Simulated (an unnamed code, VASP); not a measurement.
## InP: VASP beside the unnamed code

INCAR

```
SYSTEM = InP
PREC = Accurate ; ENCUT = 520
EDIFF = 1E-6 ; ISMEAR = 0
SIGMA = 0.02 ; LREAL = .FALSE.
LASPH = .TRUE. ; NELM = 80
ALGO = Normal ; ISIF = 2
LWAVE = .FALSE. ; LCHARG = .TRUE.
GGA = CA ; LELF = .TRUE.
LVHAR = .TRUE. ; NBANDS = 16
```

The input KPOINTS:

```
regular mesh
0
G
  8 8 8
  0 0 0
```

The input POSCAR:

```
InP
1.0
    0.0000000000      2.9133831380      2.9133831380
    2.9133831380      0.0000000000      2.9133831380
    2.9133831380      2.9133831380      0.0000000000
In P
1 1
Direct
    1.0000000000      0.0000000000      0.0000000000
    0.2500000000      0.2500000000      0.2500000000
```

Input for the unnamed code:

```yaml
crystal:
  lattice:
    - [0.0, 2.913383138, 2.913383138]
    - [2.913383138, 0.0, 2.913383138]
    - [2.913383138, 2.913383138, 0.0]
  atoms:
    - { symbol: In, position: [1.0, 0.0, 0.0] }
    - { symbol: P, position: [0.25, 0.25, 0.25] }
basis:
  ecutwfc: 420
kpoints:
  mp_grid: { grid: [8, 8, 8] }
scf:
  occupations: { method: gaussian, width: 0.02 }
  n_extra_bands: 4
hamiltonian:
  xc: lda
  pseudopotentials: { kind: paw, paw: { folder: soft_1 } }
output:
  eigenvalues: true
  forces: true
  stress: true
```

Alike in both runs: task single point; functional LDA; k mesh 8 × 8 × 8; occupations gaussian, width 0.02 eV; no spin polarisation.

```csv
,VASP,unnamed code
version,VASP 6.6.1,unnamed code
potentials or method,"VASP PAW LDA potentials, release 64 (In_d, P), cutoff 520 eV","plane-wave PAW, scalar-relativistic"
valence electrons in the cell,18,18
```

VASP gave:

| Item | Value |
| --- | --- |
| gap on the k mesh at the Fermi level (eV) | 0.61 |
| pressure (GPa) | 0.0 |

Which values does the unnamed code return?

gap on the k mesh at the Fermi level (eV): 0.57; pressure (GPa): 0.0.

LDA's correlation is that of Perdew and Zunger in VASP and of Perdew and Wang (1992) in the unnamed code.

Run times:

- unnamed code: 0.72 s of wall time on 4 threads of an Intel Xeon at 2.3 GHz, started by `dft run input.yaml --threads 4 --pin off --max-ram 7168MiB --backend cpu --events-out ev --progress --plain --runs-dir out`.

Each time is that of a single run on a shared host, so it is rough. A run may also have computed things that aren't shown. The unnamed code was a development build. These times show the scale of the cost.
